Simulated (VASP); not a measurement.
Write the native input for VASP 6.6.1 that does the following.

* Task: relaxation of cell and atoms
* Functional: PBE
* Potentials or basis: VASP PAW PBE potentials, release 64 (Hf_pv, Pb_d)
* Cutoff: 600 eV
* k mesh: 8 × 8 × 8
* Occupations: gaussian, width 0.1 eV
* Spin: no spin polarisation
* Dipole correction: no
* Further INCAR settings: ALGO = Fast; EDIFF = 1e-07; IBRION = 2; EDIFFG = -0.01; NSW = 100; ISIF = 3

The structure of HfPb2 lies in POSCAR:

```
HfPb2
1.0
    0.0000000000      4.3439539485      4.3439539485
    4.3439539485      0.0000000000      4.3439539485
    4.3439539485      4.3439539485      0.0000000000
Hf Pb
2 4
Direct
    0.0000000000      0.0000000000      0.0000000000
    0.2500000000      0.2500000000      0.2500000000
    0.6250000000      0.6250000000      0.6250000000
    0.1250000000      0.6250000000      0.6250000000
    0.6250000000      0.6250000000      0.1250000000
    0.6250000000      0.1250000000      0.6250000000
```

The input as run:

INCAR

```
SYSTEM = HfPb2
PREC     = Accurate       ! precision mode
ENCUT    = 600            ! plane-wave cutoff, eV
EDIFF    = 1E-7           ! SCF threshold, eV
ISMEAR   = 0              ! smearing method
SIGMA    = 0.1            ! smearing width, eV
LREAL    = .FALSE.        ! projectors in reciprocal space
LASPH    = .TRUE.         ! aspherical terms in the spheres
NELM     = 80             ! most SCF steps
ALGO     = Fast           ! electronic algorithm
ISIF     = 3              ! what is computed and relaxed
LWAVE    = .FALSE.        ! write WAVECAR
LCHARG   = .FALSE.        ! write CHGCAR
GGA      = PE             ! functional
IBRION   = 2              ! ionic algorithm
NSW      = 100            ! ionic steps
EDIFFG   = -0.01          ! ionic threshold
```

KPOINTS

```
regular mesh
0
G
  8 8 8
  0 0 0
```

Potentials or basis: VASP PAW PBE potentials, release 64 (Hf_pv, Pb_d).

Run with:

```bash
$ cat potpaw_PBE.64/Hf_pv/POTCAR potpaw_PBE.64/Pb_d/POTCAR > POTCAR
$ mpirun -np 1 vasp_std > vasp.out
```

Results of the run:

```
Relaxed volume                        : 28.60 Å³/atom
Relaxed cell                          : a = 6.238 Å, b = 6.238 Å, c = 6.238 Å, α = 60.00°, β = 60.00°, γ = 60.00°
Space group after relaxing (to 0.1 Å) : Fd-3m (No. 227)
Energy gained by relaxing             : 11.3 meV/atom
Ionic steps                           : 3
Pressure after relaxing               : 0.0 GPa
Band gap on the k mesh                : zero (bands 38 and 39 overlap by 0.77 eV)
```

Caveat: spin-orbit coupling is left out, which moves the levels of the heavy elements.

Run time: 14 min on 1 thread of Intel(R) Xeon(R) 6975P-C (Granite Rapids), on a shared host, peak memory 0.52 GiB.
